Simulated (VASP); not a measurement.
Crystal: ZrO2.

```xyz
12
Lattice="5.2600 0.0000 0.0000 0.0000 5.0680 0.0000 0.0000 0.0000 5.0770" Properties=species:S:1:pos:R:3 pbc="T T T"
Zr    5.0969    3.7145    3.8257
Zr    0.1631    1.3535    1.2872
Zr    2.4669    1.3535    3.8257
Zr    2.7931    3.7145    1.2872
O     3.3216    4.7067    4.5155
O     1.9384    0.3613    1.9770
O     0.6916    0.3613    4.5155
O     4.5684    4.7067    1.9770
O     4.0353    2.3362    0.0054
O     1.2247    2.7318    2.5439
O     1.4053    2.7318    0.0054
O     3.8547    2.3362    2.5439
```

Base run:

* Program: VASP 6.6.1
* Functional: PBE
* Potentials or basis: VASP PAW PBE potentials, release 64 (Zr_sv, O)
* Cutoff: 600 eV
* k mesh: 4 × 4 × 4
* Occupations: fermi-dirac, width 0.02 eV
* Spin: no spin polarisation

Its results: band gap on the k mesh 3.90 eV (least direct gap 4.00 eV); pressure 5.6 GPa; largest force 0.021 eV/Å.

Question: The run is repeated on the same cell with these changes: functional from PBE to PBEsol; cutoff from 600 eV to 520 eV; further incar settings from ALGO = Normal; EDIFF = 1e-06; NBANDS = 60 to ALGO = Normal; EDIFF = 1e-08; NBANDS = 60. What comes out?

Answer: Band gap on the k mesh 3.84 eV (least direct gap 3.94 eV); pressure -1.1 GPa; largest force 0.063 eV/Å.

Caveats: the cell stands under pressure (at least some runs); the PAW data sets were made with another functional, which shifts forces and pressure a little (at least some runs).

A k mesh can miss the band edges.

Cost: of two timed runs behind this (inputs of 12 atoms), the shorter took 5 min of wall time and the longer 6.6 min, on one MPI rank of virtual AMD Turin. Among them: PBE single point, 5 min. Launch command: `mpirun -np 1 vasp_std > vasp.out`. The hosts were shared with other jobs, which can slow a run.
